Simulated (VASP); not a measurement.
# SiB4C (F-43m) in VASP: relaxation of cell and atoms with PBE

Aim: the relaxation of cell and atoms of SiB4C with PBE.

All numbers are computed with VASP 6.6.1; they aren't measurements. Logs are shortened: lines on timing, memory, paths and dates and some standing lists are left out, and cuts for length are marked.

**1. The cell of the first run**

The structure is cubic, space group F-43m (No. 216). The conventional cell has a = 5.584 Å, b = 5.584 Å, c = 5.584 Å, α = 90.00°, β = 90.00°, γ = 90.00°. Within 3.1 Å of Si (site symmetry -43m) lie 12 B at 2.32 Å and 4 C at 2.42 Å. B (site symmetry 3m) has 6 B at 1.95 to 2.00 Å and 3 C at 2.31 Å and 3 Si at 2.32 Å within 2.6 Å. Within 3.1 Å of C (site symmetry -43m) lie 12 B at 2.31 Å and 4 Si at 2.42 Å.

The cell was generated, and may not be a known phase.

**2. Relaxation of cell and atoms, PBE**

The input, INCAR:

```
SYSTEM = SiB4C
PREC = Accurate
ENCUT = 600
EDIFF = 1E-7
ISMEAR = 0
SIGMA = 0.1
LREAL = .False.
LASPH = .True.
NELM = 120
ALGO = Normal
ISIF = 3
LWAVE = .False.
LCHARG = .False.
GGA = PE
IBRION = 2
NSW = 100
EDIFFG = -0.01
GGA_COMPAT = .False.
NELMIN = 4
```

The input, KPOINTS:

```
Automatic mesh
0
Gamma
  12 12 12
  0 0 0
```

The input, POSCAR:

```
SiB4C
1.0
    0.0000000000      2.7921213351      2.7921213351
    2.7921213351      0.0000000000      2.7921213351
    2.7921213351      2.7921213351      0.0000000000
Si B C
1 4 1
Direct
    0.0000000000      0.0000000000      0.0000000000
    0.6236807676      0.6236807676      0.1289576972
    0.6236807676      0.1289576972      0.6236807676
    0.1289576972      0.6236807676      0.6236807676
    0.6236807676      0.6236807676      0.6236807676
    0.2500000000      0.2500000000      0.2500000000
```

Potentials or basis: VASP PAW PBE potentials, release 64 (Si, B, C).

The run is started by

```console
cat potpaw_PBE.64/Si/POTCAR potpaw_PBE.64/B/POTCAR potpaw_PBE.64/C/POTCAR > POTCAR
mpirun -np 1 vasp_std > vasp.out
```

OUTCAR:

```text
SYSTEM = SiB4C
   PREC = Accurate
   ENCUT = 600
   EDIFF = 1E-7
   ISMEAR = 0
   LREAL = .False.
   LASPH = .True.
   NELM = 120
   ISIF = 3
   GGA = PE
   IBRION = 2
   NSW = 100
   EDIFFG = -0.01
   NELMIN = 4

 ion  position               nearest neighbor table
   1  0.000  0.000  0.000-   2 2.32   3 2.32   2 2.32   4 2.32   3 2.32   4 2.32   5 2.32   5 2.32
                             5 2.32   2 2.32   3 2.32   4 2.32   6 2.42   6 2.42   6 2.42   6 2.42
   2  0.624  0.624  0.129-   3 1.95   4 1.95   5 1.95   3 2.00   4 2.00   5 2.00   1 2.32   1 2.32
                             1 2.32
   3  0.624  0.129  0.624-   2 1.95   4 1.95   5 1.95   4 2.00   2 2.00   5 2.00   1 2.32   1 2.32
                             1 2.32
   4  0.129  0.624  0.624-   2 1.95   3 1.95   5 1.95   3 2.00   2 2.00   5 2.00   1 2.32   1 2.32
                             1 2.32
   5  0.624  0.624  0.624-   2 1.95   3 1.95   4 1.95   4 2.00   3 2.00   2 2.00   1 2.32   1 2.32
                             1 2.32
   6  0.250  0.250  0.250-   1 2.42   1 2.42   1 2.42   1 2.42

  LATTYP: Found a face centered cubic cell.
 ALAT       =     5.5842426702

  Lattice vectors:

 A1 = (   0.0000000000,   2.7921213351,   2.7921213351)
 A2 = (   2.7921213351,   0.0000000000,   2.7921213351)
 A3 = (   2.7921213351,   2.7921213351,   0.0000000000)

Analysis of symmetry for initial positions (statically):
=====================================================================
 Subroutine PRICEL returns:
 Original cell was already a primitive cell.

 Routine SETGRP: Setting up the symmetry group for a
 face centered cubic supercell.

 Subroutine GETGRP returns: Found 24 space group operations
 (whereof 24 operations were pure point group operations)
 out of a pool of 48 trial point group operations.

The static configuration has the point symmetry T_d .

Analysis of symmetry for dynamics (positions and initial velocities):
=====================================================================
 Subroutine PRICEL returns:
 Original cell was already a primitive cell.

 Routine SETGRP: Setting up the symmetry group for a
 face centered cubic supercell.

 Subroutine GETGRP returns: Found 24 space group operations
 (whereof 24 operations were pure point group operations)
 out of a pool of 48 trial point group operations.

The dynamic configuration has the point symmetry T_d .

 Subroutine INISYM returns: Found 24 space group operations
 (whereof 24 operations are pure point group operations),
 and found     1 'primitive' translations

----------------------------------------------------------------------------------------

                                     Primitive cell

  volume of cell :      43.5344

  direct lattice vectors                    reciprocal lattice vectors
     0.000000000  2.792121335  2.792121335    -0.179075312  0.179075312  0.179075312
     2.792121335  0.000000000  2.792121335     0.179075312 -0.179075312  0.179075312
     2.792121335  2.792121335  0.000000000     0.179075312  0.179075312 -0.179075312

  length of vectors
     3.948655860  3.948655860  3.948655860     0.310167539  0.310167539  0.310167539

  position of ions in fractional coordinates (direct lattice)
     0.000000000  0.000000000  0.000000000
     0.623680768  0.623680768  0.128957697
     0.623680768  0.128957697  0.623680768
     0.128957697  0.623680768  0.623680768
     0.623680768  0.623680768  0.623680768
     0.250000000  0.250000000  0.250000000

  ion indices of the primitive-cell ions
   primitive index   ion index
                 1           1
                 2           2
                 3           3
                 4           4
                 5           5
                 6           6

----------------------------------------------------------------------------------------

 KPOINTS: Automatic mesh

Automatic generation of k-mesh.
 Grid dimensions read from file:
 generate k-points for:   12   12   12

 Generating k-lattice:

  Cartesian coordinates                     Fractional coordinates (reciprocal lattice)
    -0.014922943  0.014922943  0.014922943     0.083333333  0.000000000  0.000000000
     0.014922943 -0.014922943  0.014922943     0.000000000  0.083333333  0.000000000
     0.014922943  0.014922943 -0.014922943     0.000000000  0.000000000  0.083333333

  Length of vectors
     0.025847295  0.025847295  0.025847295

  Shift w.r.t. Gamma in fractional coordinates (k-lattice)
     0.000000000  0.000000000  0.000000000

 Subroutine IBZKPT returns following result:
 ===========================================

 Found     72 irreducible k-points:

 Following reciprocal coordinates:
            Coordinates               Weight
  0.000000  0.000000  0.000000      1.000000
  0.083333  0.000000  0.000000      8.000000
  0.166667  0.000000  0.000000      8.000000
  0.250000  0.000000  0.000000      8.000000
  0.333333  0.000000  0.000000      8.000000
  0.416667  0.000000  0.000000      8.000000
[... 16 lines left out ...]
  0.500000  0.166667  0.000000     24.000000
 -0.416667  0.166667  0.000000     24.000000
 [... further k-points ...]
   k-points           NKPTS =     72   k-points in BZ     NKDIM =     72   number of bands    NBANDS=     14
   number of dos      NEDOS =    301   number of ions     NIONS =      6
   total plane-waves  NPLWV =  32768
   dimension x,y,z NGX =    32 NGY =   32 NGZ =   32
   dimension x,y,z NGXF=    64 NGYF=   64 NGZF=   64
   ions per type =               1   4   1
   NGX,Y,Z   is equivalent  to a cutoff of  13.47, 13.47, 13.47 a.u.
   NGXF,Y,Z  is equivalent  to a cutoff of  26.95, 26.95, 26.95 a.u.
 SYSTEM =  SiB4C
   PREC   = accura    normal or accurate (medium, high low for compatibility)
   ISTART =      0    job   : 0-new  1-cont  2-samecut
   ICHARG =      2    charge: 1-file 2-atom 10-const
   ISPIN  =      1    spin polarized calculation?
   LNONCOLLINEAR =      F non collinear calculations
   LSORBIT =      F    spin-orbit coupling
   LASPH  =      T    aspherical Exc in radial PAW
   ENCUT  =  600.0 eV  44.10 Ry    6.64 a.u.   7.89  7.89  7.89*2*pi/ulx,y,z
   NELM   =    120;   NELMIN=  4; NELMDL= -5     # of ELM steps
   EDIFF  = 0.1E-06   stopping-criterion for ELM
   LREAL  =      F    real-space projection
   EDIFFG = -.1E-01   stopping-criterion for IOM
   NSW    =    100    number of steps for IOM
   IBRION =      2    ionic relax: 0-MD 1-quasi-New 2-CG
   NFREE  =      1    steps in history (QN), initial steepest desc. (CG)
   ISIF   =      3    stress and relaxation
   ISYM   =      2    0-nonsym 1-usesym 2-fastsym
   POTIM  = 0.5000    time-step for ionic-motion
   TEBEG  =    0.0;   TEEND  =   0.0 temperature during run
   PSTRESS=    0.0 pullay stress
   NELECT =      20.0000    total number of electrons
   NUPDOWN=      -1.0000    fix difference up-down
   EMIN   =  10.00;   EMAX   =-10.00  energy-range for DOS
   EFERMI =   0.00;   METHOD = LEGACY
   ISMEAR =     0;   SIGMA  =   0.10  broadening in eV -4-tet -1-fermi 0-gaus
   EFERMI_NEDOS =   21; number of points for ismear=-14 and -15
   IALGO  =     38    algorithm
   IMIX   =      4    mixing-type and parameters
     AMIX     =   0.40;   BMIX     =  1.00
     AMIX_MAG =   1.60;   BMIX_MAG =  1.00
  volume/ion in A,a.u.               =       7.26        48.96
  Fermi-wavevector in a.u.,A,eV,Ry     =   1.263205  2.387112 21.710642  1.595687
  Thomas-Fermi vector in A             =   2.396574
   LORBIT       =      0    0 simple, 1 ext, 2 COOP (PROOUT), +10 PAW based schemes
   GGA     = PE    functional components
   LHFCALC =     F    Hartree Fock is set to
   AEXX    =    0.0000 exact exchange contribution
   IVDW    =     0    specifies the selected vdW correction
   LEPSILON=     F    determine dielectric tensor
   LRPA    =     F    only Hartree local field effects (RPA)
 conjugate gradient relaxation of ions
 non-spin polarized calculation
 Gauss-broadening in eV      SIGMA  =   0.10
  energy-cutoff  :      600.00
  volume of cell :       43.53
 maximum number of plane-waves:      1475
   NGX = 15   NGY = 15   NGZ = 15

--------------------------------------- Ionic step        1  -------------------------------------------

 number of electron      20.0000000 magnetization

 Free energy of the ion-electron system (eV)
  ---------------------------------------------------
  ext. energy  EPLUGINS =         0.00000000
  ---------------------------------------------------
  free energy    TOTEN  =       -30.38278440 eV

  energy without entropy =      -30.37340484  energy(sigma->0) =      -30.37809462

------------------------ aborting loop because EDIFF is reached ----------------------------------------

  FORCE on cell =-STRESS in cart. coord.  units (eV):
  Direction    XX          YY          ZZ          XY          YZ          ZX
  --------------------------------------------------------------------------------------
  -------------------------------------------------------------------------------------
  Total       -0.3849824     -0.3849824     -0.3849824      0.0000000      0.0000000      0.0000000
  in kB      -14.1683278    -14.1683278    -14.1683278      0.0000000      0.0000000      0.0000000
  external PRESSURE =     -14.1683278 kB  Pullay stress =       0.0000000 kB
[... 145 lines left out ...]
  energy  without entropy=      -30.3759989352  energy(sigma->0) =      -30.38063788

--------------------------------------- Ionic step        5  -------------------------------------------

 number of electron      20.0000000 magnetization

 Free energy of the ion-electron system (eV)
  ---------------------------------------------------
  ext. energy  EPLUGINS =         0.00000000
  ---------------------------------------------------
  free energy    TOTEN  =       -30.38538881 eV

  energy without entropy =      -30.37601124  energy(sigma->0) =      -30.38070002

 E-fermi :  10.6311     XC(G=0): -12.6460

 val. band max:       10.6289925424   @ k =   0.5000   0.0000   0.0000
 cond. band min:      10.6463236243   @ k =  -0.1667   0.1667   0.0000
 fundamental gap:      0.0173310819
 Fermi energy:        10.6311099171

 k-point     1 :       0.0000    0.0000    0.0000
  band No.  band energies     occupation
      1      -7.6935      2.00000
      2       1.3355      2.00000
      3       3.4330      2.00000
      4       3.4330      2.00000
      5       3.4330      2.00000
      6       3.8032      2.00000
      7       6.1779      2.00000
      8       6.1779      2.00000
      9       6.1779      2.00000
     10       7.8173      2.00000
     11       7.8173      2.00000
     12       9.3749      2.00000
     13      10.0797      2.00000
     14      10.0797      2.00000
[... 375 lines left out ...]
 k-point    24 :      -0.4167    0.1667    0.0000
  band No.  band energies     occupation
      1      -4.7391      2.00000
      2      -3.9737      2.00000
      3      -0.2076      2.00000
      4       1.4867      2.00000
      5       2.2745      2.00000
      6       4.9898      2.00000
      7       5.6493      2.00000
      8       6.8985      2.00000
      9       8.1711      2.00000
     10       9.8490      2.00000
     11      10.7980      0.01828
     12      12.6352      0.00000
     13      13.9508      0.00000
     14      14.1256      0.00000

 [... further k-points ...]

------------------------ aborting loop because EDIFF is reached ----------------------------------------

  FORCE on cell =-STRESS in cart. coord.  units (eV):
  Direction    XX          YY          ZZ          XY          YZ          ZX
  --------------------------------------------------------------------------------------
  -------------------------------------------------------------------------------------
  Total        0.0042057      0.0042057      0.0042057     -0.0000000      0.0000000      0.0000000
  in kB        0.1558398      0.1558398      0.1558398     -0.0000000      0.0000000      0.0000000
  external PRESSURE =       0.1558398 kB  Pullay stress =       0.0000000 kB
[... 21 lines left out ...]
  FREE ENERGIE OF THE ION-ELECTRON SYSTEM (eV)
  ---------------------------------------------------
  free  energy   TOTEN  =       -30.3853888071 eV

  energy  without entropy=      -30.3760112422  energy(sigma->0) =      -30.38070002

 reached required accuracy - stopping structural energy minimisation
```

It took 2.1 min on 1 thread of Intel Xeon (Emerald Rapids), shared host; peak memory 0.21 GiB.

What came out:

```
Free energy                           : -30.3854 eV
Relaxed volume                        : 7.21 Å³/atom
Relaxed cell                          : a = 3.940 Å, b = 3.940 Å, c = 3.940 Å, α = 60.00°, β = 60.00°, γ = 60.00°
Space group after relaxing (to 0.1 Å) : F-43m (No. 216)
Energy gained by relaxing             : 0.4 meV/atom
Ionic steps                           : 5
Pressure after relaxing               : 0.0 GPa
```

The path:
| step | energy change (eV) | largest force (eV/Å) | pressure (GPa) | volume (Å³) |
| --- | --- | --- | --- | --- |
| 1 | 0.0000 | 0.0784 | -1.42 | 43.53 |
| 2 | -0.0022 | 0.0364 | 0.42 | 43.13 |
| 3 | -0.0022 | 0.0405 | 0.25 | 43.17 |
| 4 | -0.0025 | 0.0206 | 0.14 | 43.20 |
| 5 | -0.0026 | 0.0018 | 0.02 | 43.24 |

Final structure:
```yaml
crystal:
  lattice:
    - [0.00000, 2.78578, 2.78578]
    - [2.78578, 0.00000, 2.78578]
    - [2.78578, 2.78578, 0.00000]
  atoms:
    - { symbol: Si, position: [0.00000, 0.00000, 0.00000] }
    - { symbol: B, position: [0.62283, 0.62283, 0.13152] }
    - { symbol: B, position: [0.62283, 0.13152, 0.62283] }
    - { symbol: B, position: [0.13152, 0.62283, 0.62283] }
    - { symbol: B, position: [0.62283, 0.62283, 0.62283] }
    - { symbol: C, position: [0.25000, 0.25000, 0.25000] }
```

Levels at points of the mesh, in eV from the Fermi level:
```csv
k point,band 7,band 8,band 9,band 10,band 11,band 12,band 13,band 14
"(0.00, 0.00, 0.00)",-4.45,-4.45,-4.45,-2.81,-2.81,-1.26,-0.55,-0.55
"(0.50, 0.00, 0.00)",-6.29,-6.29,-0.70,0.00,0.00,1.49,2.34,2.34
"(0.50, 0.50, 0.00)",-1.04,0.67,0.67,0.81,0.96,2.18,2.67,2.67
```

Caveat: the highest band is partly filled, so the run has too few bands.
